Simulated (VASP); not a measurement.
# In15P15Se (a cell with a defect) in VASP: single point with LDA

Aim: the single point of In15P15Se (a cell with a defect) with LDA.

All numbers are computed with VASP 6.6.1; they aren't measurements. Logs are shortened: lines on timing, memory, paths and dates and some standing lists are left out, and cuts for length are marked.

## Step 1: The cell of the first run

The cell holds a defect, 31 atoms: a = 10.233 Å, b = 10.233 Å, c = 10.233 Å, α = 109.47°, β = 109.47°, γ = 109.47°.

## Step 2: Single point, LDA, collinear spin

Contents of INCAR:

```
PREC     = Accurate       # precision mode
ENCUT    = 400            # plane-wave cutoff, eV
EDIFF    = 1E-6           # SCF threshold, eV
ISMEAR   = -1             # smearing method
SIGMA    = 0.01           # smearing width, eV
LREAL    = Auto         
LASPH    = T              # aspherical terms in the spheres
NELM     = 200            # most SCF steps
ALGO     = Normal         # electronic algorithm
ISIF     = 2              # what is computed and relaxed
LWAVE    = F              # write WAVECAR
LCHARG   = F              # write CHGCAR
ISPIN    = 2              # spin polarisation
MAGMOM   = 0 0 0 0.01 0.01 0.01 0 0 0 0 0.01 0 0 0 0 0 0.04 0.01 0.29 0.06 0.02 0.04 0 0.01 0.06 0.05 0.02 0 0.01 0 0.01 # initial moments
LORBIT   = 11             # projections on sites
NUPDOWN  = 1.0            # fixed moment
GGA      = CA             # functional
NBANDS   = 163            # bands
NELECT   = 277.0        
GGA_COMPAT= F
```

Contents of KPOINTS:

```
Automatic mesh
0
Gamma
  1 1 1
  0.25 0.25 0.25
```

Contents of POSCAR:

```
In15P15Se
1.0
   -5.9082634705      5.9082634705     -5.9082634705
    5.9082634705      5.9082634705      5.9082634705
    5.9082634705     -5.9082634705     -5.9082634705
In P Se
15 15 1
Direct
    0.0151790907      0.0139608141      0.0113560034
    0.0009915513      0.2523762086      0.7548148061
   -0.0018564977      0.5054424444      0.4998969586
    0.0048911852      0.7553569933      0.2508395129
    0.2539833079      0.0043795837      0.7488472917
    0.2519017698      0.4863555546      0.2494563328
    0.2488982772      0.7493789219      0.0002384235
    0.4998258605     -0.0003846422      0.4998326151
    0.4871103428      0.2510618216      0.2482618800
    0.5037075788      0.5023213302     -0.0117735179
    0.5018447613      0.7362212012      0.7498432208
    0.7460797296     -0.0026523969      0.2447176839
    0.7487125643      0.2490031345     -0.0006493467
    0.7384860351      0.5025220104      0.7512262710
    0.7498287631      0.7502498596      0.4998797559
    0.0016506259      0.0005953942      0.7496911440
    0.0032167744      0.5003715950      0.2492499826
   -0.0012665120      0.7512503638     -0.0027420268
    0.2537276429      0.0055072942      0.4999088907
    0.2503723395      0.2476624015      0.2781644830
    0.2547447801      0.5011481658      0.0022042540
    0.2537560158      0.7509745238      0.7504982595
    0.5002143575      0.0024976106      0.2495531085
    0.5015176426      0.2537923310      0.0024118724
    0.4717463681      0.4688306397      0.7212794570
    0.4984144783      0.7467709007      0.4998121700
    0.7520375145     -0.0015190646     -0.0028469056
    0.7504692147      0.2528059783      0.7500112588
    0.7470085847      0.4987577707      0.4997858637
    0.7517064890      0.7507247951      0.2499268317
    0.0187133703      0.2513138297      0.4998494319
```

Potentials or basis: VASP PAW LDA potentials, release 64 (In_d, P, Se).

Command:

```console
$ cat potpaw_LDA.64/In_d/POTCAR potpaw_LDA.64/P/POTCAR potpaw_LDA.64/Se/POTCAR > POTCAR
$ mpirun -np 1 vasp_std > vasp.out
```

OUTCAR:

```text
PREC = Accurate
   ENCUT = 400
   EDIFF = 1E-6
   ISMEAR = -1
   LREAL = Auto
   LASPH = T
   NELM = 200
   ISIF = 2
   ISPIN = 2
   LORBIT = 11
   NUPDOWN = 1.0
   GGA = CA
   NELECT = 277.0

 ion  position               nearest neighbor table
   1  0.015  0.014  0.011-  20 2.53  18 2.59  16 2.59  27 2.60   9 3.94   6 3.95
   2  0.001  0.252  0.755-  28 2.55  21 2.56  16 2.56  31 2.67
   3  0.998  0.505  0.500-  29 2.55  22 2.57  17 2.57  31 2.68
   4  0.005  0.755  0.251-  19 2.55  18 2.56  30 2.57  17 2.60
   5  0.254  0.004  0.749-  19 2.55  24 2.56  16 2.57  22 2.60
   6  0.252  0.486  0.249-  20 2.55  26 2.59  21 2.59  17 2.60   9 3.93   1 3.95
   7  0.249  0.749  0.000-  18 2.56  21 2.57  23 2.57  22 2.58
   8  0.500  1.000  0.500-  19 2.54  28 2.57  23 2.57  26 2.58
   9  0.487  0.251  0.248-  20 2.53  24 2.58  29 2.59  23 2.60   6 3.93   1 3.94
  10  0.504  0.502  0.988-  25 2.53  24 2.59  30 2.59  21 2.60  14 3.94  11 3.95
  11  0.502  0.736  0.750-  25 2.55  26 2.59  27 2.60  22 2.60  14 3.93  10 3.95
  12  0.746  0.997  0.245-  23 2.55  27 2.56  30 2.56  31 2.67
  13  0.749  0.249  0.999-  24 2.56  27 2.57  28 2.57  17 2.58
  14  0.738  0.503  0.751-  25 2.53  18 2.58  29 2.59  28 2.60  11 3.93  10 3.94
  15  0.750  0.750  0.500-  26 2.56  29 2.56  16 2.57  30 2.57
  16  0.002  0.001  0.750-   2 2.56  15 2.57   5 2.57   1 2.59
  17  0.003  0.500  0.249-   3 2.57  13 2.58   6 2.60   4 2.60
  18  0.999  0.751  0.997-   7 2.56   4 2.56  14 2.58   1 2.59
  19  0.254  0.006  0.500-   8 2.54   5 2.55   4 2.55
  20  0.250  0.248  0.278-   1 2.53   9 2.53   6 2.55
  21  0.255  0.501  0.002-   2 2.56   7 2.57   6 2.59  10 2.60
  22  0.254  0.751  0.750-   3 2.57   7 2.58  11 2.60   5 2.60
  23  0.500  0.002  0.250-  12 2.55   7 2.57   8 2.57   9 2.60
  24  0.502  0.254  0.002-  13 2.56   5 2.56   9 2.58  10 2.59
  25  0.472  0.469  0.721-  10 2.53  14 2.53  11 2.55
  26  0.498  0.747  0.500-  15 2.56   8 2.58  11 2.59   6 2.59
  27  0.752  0.998  0.997-  12 2.56  13 2.57  11 2.60   1 2.60
  28  0.750  0.253  0.750-   2 2.55  13 2.57   8 2.57  14 2.60
  29  0.747  0.499  0.500-   3 2.55  15 2.56  14 2.59   9 2.59
  30  0.752  0.751  0.250-  12 2.56  15 2.57   4 2.57  10 2.59
  31  0.019  0.251  0.500-   2 2.67  12 2.67   3 2.68

  LATTYP: Found a body centered cubic cell.
 ALAT       =    11.8165269410

  Lattice vectors:

 A1 = (  -5.9082634705,   5.9082634705,  -5.9082634705)
 A2 = (   5.9082634705,   5.9082634705,   5.9082634705)
 A3 = (   5.9082634705,  -5.9082634705,  -5.9082634705)

Analysis of symmetry for initial positions (statically):
=====================================================================
 Subroutine PRICEL returns:
 Original cell was already a primitive cell.

 Routine SETGRP: Setting up the symmetry group for a
 body centered cubic supercell.

 Subroutine GETGRP returns: Found  1 space group operations
 (whereof  1 operations were pure point group operations)
 out of a pool of 48 trial point group operations.

The static configuration has the point symmetry C_1 .

Analysis of symmetry for dynamics (positions and initial velocities):
=====================================================================
 Subroutine PRICEL returns:
 Original cell was already a primitive cell.

 Routine SETGRP: Setting up the symmetry group for a
 body centered cubic supercell.

 Subroutine GETGRP returns: Found  1 space group operations
 (whereof  1 operations were pure point group operations)
 out of a pool of 48 trial point group operations.

The dynamic configuration has the point symmetry C_1 .

Analysis of structural, dynamic, and magnetic symmetry:
=====================================================================
 Subroutine PRICEL returns:
 Original cell was already a primitive cell.

 Routine SETGRP: Setting up the symmetry group for a
 body centered cubic supercell.

 Subroutine GETGRP returns: Found  1 space group operations
 (whereof  1 operations were pure point group operations)
 out of a pool of 48 trial point group operations.

The overall configuration has the point symmetry C_1 .

 Subroutine INISYM returns: Found  1 space group operations
 (whereof  1 operations are pure point group operations),
 and found     1 'primitive' translations
[... 113 lines left out ...]
   total plane-waves  NPLWV = 343000
   dimension x,y,z NGX =    70 NGY =   70 NGZ =   70
   dimension x,y,z NGXF=   140 NGYF=  140 NGZF=  140
   ions per type =              15  15   1
   NGX,Y,Z   is equivalent  to a cutoff of  11.37, 11.37, 11.37 a.u.
   NGXF,Y,Z  is equivalent  to a cutoff of  22.74, 22.74, 22.74 a.u.
 SYSTEM =  unknown system
   PREC   = accura    normal or accurate (medium, high low for compatibility)
   ISTART =      0    job   : 0-new  1-cont  2-samecut
   ICHARG =      2    charge: 1-file 2-atom 10-const
   ISPIN  =      2    spin polarized calculation?
   LNONCOLLINEAR =      F non collinear calculations
   LSORBIT =      F    spin-orbit coupling
   LASPH  =      T    aspherical Exc in radial PAW
   ENCUT  =  400.0 eV  29.40 Ry    5.42 a.u.  16.69 16.69 16.69*2*pi/ulx,y,z
   NELM   =    200;   NELMIN=  2; NELMDL= -5     # of ELM steps
   EDIFF  = 0.1E-05   stopping-criterion for ELM
   LREAL  =      T    real-space projection
   EDIFFG = 0.1E-04   stopping-criterion for IOM
   NSW    =      0    number of steps for IOM
   IBRION =     -1    ionic relax: 0-MD 1-quasi-New 2-CG
   NFREE  =      0    steps in history (QN), initial steepest desc. (CG)
   ISIF   =      2    stress and relaxation
   ISYM   =      2    0-nonsym 1-usesym 2-fastsym
   POTIM  = 0.5000    time-step for ionic-motion
   TEBEG  =    0.0;   TEEND  =   0.0 temperature during run
   PSTRESS=    0.0 pullay stress
   NELECT =     277.0000    total number of electrons
   NUPDOWN=       1.0000    fix difference up-down
   EMIN   =  10.00;   EMAX   =-10.00  energy-range for DOS
   EFERMI =   0.00;   METHOD = LEGACY
   ISMEAR =    -1;   SIGMA  =   0.01  broadening in eV -4-tet -1-fermi 0-gaus
   EFERMI_NEDOS =   21; number of points for ismear=-14 and -15
   IALGO  =     38    algorithm
   IMIX   =      4    mixing-type and parameters
     AMIX     =   0.40;   BMIX     =  1.00
     AMIX_MAG =   1.60;   BMIX_MAG =  1.00
  volume/ion in A,a.u.               =      26.61       179.59
  Fermi-wavevector in a.u.,A,eV,Ry     =   1.137858  2.150241 17.615760  1.294722
  Thomas-Fermi vector in A             =   2.274563
   LORBIT       =     11    0 simple, 1 ext, 2 COOP (PROOUT), +10 PAW based schemes
   GGA     = CA    functional components
   LHFCALC =     F    Hartree Fock is set to
   AEXX    =    0.0000 exact exchange contribution
   IVDW    =     0    specifies the selected vdW correction
   LEPSILON=     F    determine dielectric tensor
   LRPA    =     F    only Hartree local field effects (RPA)
 spin polarized calculation
  energy-cutoff  :      400.00
  volume of cell :      824.97
 maximum number of plane-waves:     14996
 NGX is ok and might be reduce to    70
   NGX = 33   NGY = 33   NGZ = 33

 number of electron     277.0000030 magnetization       1.0000755

 Free energy of the ion-electron system (eV)
  ---------------------------------------------------
  ext. energy  EPLUGINS =         0.00000000
  ---------------------------------------------------
  free energy    TOTEN  =      -140.66580553 eV

  energy without entropy =     -140.66417494  energy(sigma->0) =     -140.66499024

 E-fermi :   4.3865     XC(G=0):  -9.3895

 val. band max:        4.3452715730   @ k =   0.2500   0.2500   0.2500
 cond. band min:       4.4278083056   @ k =   0.2500   0.2500   0.2500
 fundamental gap:      0.0825367327
 Fermi energy:         4.5526891282

 spin component 1

 k-point     1 :       0.2500    0.2500    0.2500
  band No.  band energies     occupation
      1     -10.1455      1.00000
      2      -9.9818      1.00000
      3      -9.9789      1.00000
      4      -9.9738      1.00000
      5      -9.9668      1.00000
      6      -9.9646      1.00000
[... 142 lines left out ...]
    149       6.7871      0.00000
    150       6.8045      0.00000
 Fermi energy:         4.3865399393

 spin component 2

 k-point     1 :       0.2500    0.2500    0.2500
  band No.  band energies     occupation
      1     -10.1436      1.00000
      2      -9.9796      1.00000
      3      -9.9770      1.00000
      4      -9.9726      1.00000
      5      -9.9659      1.00000
      6      -9.9635      1.00000
[... 142 lines left out ...]
    149       6.7994      0.00000
    150       6.8247      0.00000
 [bands above 150 left out]

------------------------ aborting loop because EDIFF is reached ----------------------------------------

  FORCE on cell =-STRESS in cart. coord.  units (eV):
  Direction    XX          YY          ZZ          XY          YZ          ZX
  --------------------------------------------------------------------------------------
  -------------------------------------------------------------------------------------
  Total       -6.4164098     -7.7458293     -6.3966524     -1.4517048     -1.4044575     -0.6367875
  in kB      -12.4612934    -15.0431557    -12.4229227     -2.8193523     -2.7275935     -1.2367035
  external PRESSURE =     -13.3091239 kB  Pullay stress =       0.0000000 kB

 VOLUME and BASIS-vectors are now :
 -----------------------------------------------------------------------------
  energy-cutoff  :      400.00
  volume of cell :      824.97
      direct lattice vectors                 reciprocal lattice vectors
    -5.908263470  5.908263470 -5.908263470     0.000000000  0.084627235 -0.084627235
     5.908263470  5.908263470  5.908263470     0.084627235  0.084627235  0.000000000
     5.908263470 -5.908263470 -5.908263470     0.084627235  0.000000000 -0.084627235

 POSITION                                       TOTAL-FORCE (eV/Angst)
 -----------------------------------------------------------------------------------
      0.05990      0.10507     -0.07429        -0.006926     -0.040399      0.011761
      5.94489     -2.96268     -2.97440         0.000536      0.000982     -0.019973
      0.04252      5.93006     -5.86453        -0.003457      0.006013      0.000259
      5.91598      3.00972      2.95192         0.027121      0.028530     -0.042194
      2.94966     -2.89791     -5.89911        -0.038780      0.026165      0.024148
      2.85907      2.88797     -0.08864         0.044154      0.010790      0.010116
[... 23 lines left out ...]
      1.47083      7.40013     -1.48243         0.001008      0.006863      0.010441
      4.32751     -1.35785     -1.57898         0.128128     -0.106516      0.132518
 -----------------------------------------------------------------------------------
    total drift:                               -0.001060     -0.002402     -0.000316

  FREE ENERGIE OF THE ION-ELECTRON SYSTEM (eV)
  ---------------------------------------------------
  free  energy   TOTEN  =      -140.6658055329 eV

  energy  without entropy=     -140.6641749407  energy(sigma->0) =     -140.66499024

 total charge

# of ion       s       p       d       tot
------------------------------------------
    1        0.847   0.752   9.892  11.491
    2        0.840   0.736   9.896  11.472
    3        0.840   0.732   9.894  11.466
    4        0.842   0.755   9.892  11.489
    5        0.842   0.755   9.892  11.489
    6        0.846   0.740   9.891  11.477
[... 23 lines left out ...]
   30        1.031   1.482   0.000   2.514
   31        1.473   2.334   0.020   3.827
--------------------------------------------------
tot         29.737  35.512 148.410 213.659

 magnetization (x)

# of ion       s       p       d       tot
------------------------------------------
    1       -0.001  -0.000   0.001   0.000
    2       -0.000  -0.000   0.000  -0.001
    3       -0.000  -0.000   0.001   0.000
    4       -0.001   0.006   0.004   0.009
    5       -0.001   0.006   0.004   0.009
    6       -0.000   0.009   0.002   0.011
[... 23 lines left out ...]
   30       -0.000   0.002   0.000   0.002
   31       -0.000   0.010   0.000   0.010
--------------------------------------------------
tot          0.021   0.458   0.027   0.507
```

Run time: 15 min. Hardware: 1 thread of AMD EPYC 7R43 (Zen 3), shared host; peak memory 0.59 GiB.

What came out:

- Free energy: -140.6658 eV
- Largest force: 0.238 eV/Å
- Net moment: 1.00 μB per cell
- Site moments: In +0.00, -0.00, +0.01 (each value once); P +0.00, +0.03, +0.01, +0.21, +0.04 (each value once); Se +0.01 μB
- Valence electrons inside the program's atomic spheres: In 11.49, 11.47, 11.48, 11.50 (each value once); P 2.51, 2.50, 2.47, 2.48 (each value once); Se 3.83

Forces on the atoms (eV/Å):
```
In  -0.007 -0.040  0.012
In   0.001  0.001 -0.020
In  -0.003  0.006  0.000
In   0.027  0.029 -0.042
In  -0.039  0.026  0.024
In   0.044  0.011  0.010
In  -0.007  0.015  0.002
In   0.038 -0.040  0.041
In   0.000  0.005 -0.041
In   0.013 -0.041 -0.010
In   0.013  0.015  0.039
In  -0.012 -0.004  0.005
In   0.006  0.008 -0.009
In  -0.038  0.011 -0.002
In  -0.006 -0.010 -0.002
P    0.016  0.010  0.002
P   -0.028 -0.044 -0.005
P    0.010  0.000 -0.018
P   -0.098 -0.093 -0.090
P   -0.130  0.145  0.134
P   -0.014 -0.005  0.020
P   -0.006 -0.044 -0.026
P   -0.008 -0.011 -0.001
P   -0.018  0.001  0.016
P    0.135  0.151 -0.125
P   -0.045  0.001 -0.043
P    0.018  0.001 -0.015
P    0.000 -0.013 -0.008
P    0.010  0.008  0.009
P    0.001  0.007  0.010
Se   0.128 -0.107  0.133
```

Caveat: the k points lie up to 0.75 Å⁻¹ apart; the cell carries a net charge on a neutralising background, which shifts energy and pressure; the cell is charged against a uniform background, so pressure and absolute levels hang on convention; spin-orbit coupling is left out, which moves the levels of the heavy elements; the total moment is fixed, so each spin has its own Fermi level and the state may be an excited one.
